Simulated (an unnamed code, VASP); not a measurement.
One calculation of Rh, two programs

```
Rh
1.0
     0.00000    1.93725    1.89000
     1.89000    0.00000    1.89000
     1.89000    1.93725    0.00000
Rh
1
Direct
  0.00000 0.00000 0.00000
```

Change from the starting cell: strain +0.0250 x Voigt [0, 1, 0, 0, 0, 0], atoms carried along.

Alike in both runs: task single point; functional PBEsol; k mesh 28 × 28 × 28; occupations gaussian, width 0.15 eV; no spin polarisation.

```csv
,VASP,unnamed code
version,VASP 6.6.1,unnamed code
potentials or method,"VASP PAW PBE potentials, release 64 (Rh_pv)","scalar-relativistic, plane waves, PAW"
plane-wave cutoff (eV),520,420
valence electrons in the cell,15,17
```

|  | VASP | unnamed code | unnamed code less VASP |
| --- | --- | --- | --- |
| gap on the k mesh at the Fermi level (eV) | none | none | - |
| pressure (GPa) | -6.7 | -6.7 | +0.07 |
| traceless stress, the component that is largest in VASP (GPa) | -4.09 | -4.10 | -0.011 |

VASP's potentials were made for PBE, not for PBEsol. A gap of «none» marks a metal or a gap that the smearing closes. VASP's potentials hold 15 valence electrons a cell and the unnamed code's 17, so a difference there can come from the potentials and not from the codes.

Run times:

- unnamed code: 42 s of wall time on 1 thread of an Intel Xeon at 2.5 GHz (Skylake/Cascade Lake), started by `dft run input.yaml --threads 1 --pin off --max-ram 2560MiB --backend cpu --events-out ev --progress --plain --runs-dir out`.

Each time is that of a single run on a shared host, so it is rough. A time includes anything else that the run computed. The unnamed code was a development build.
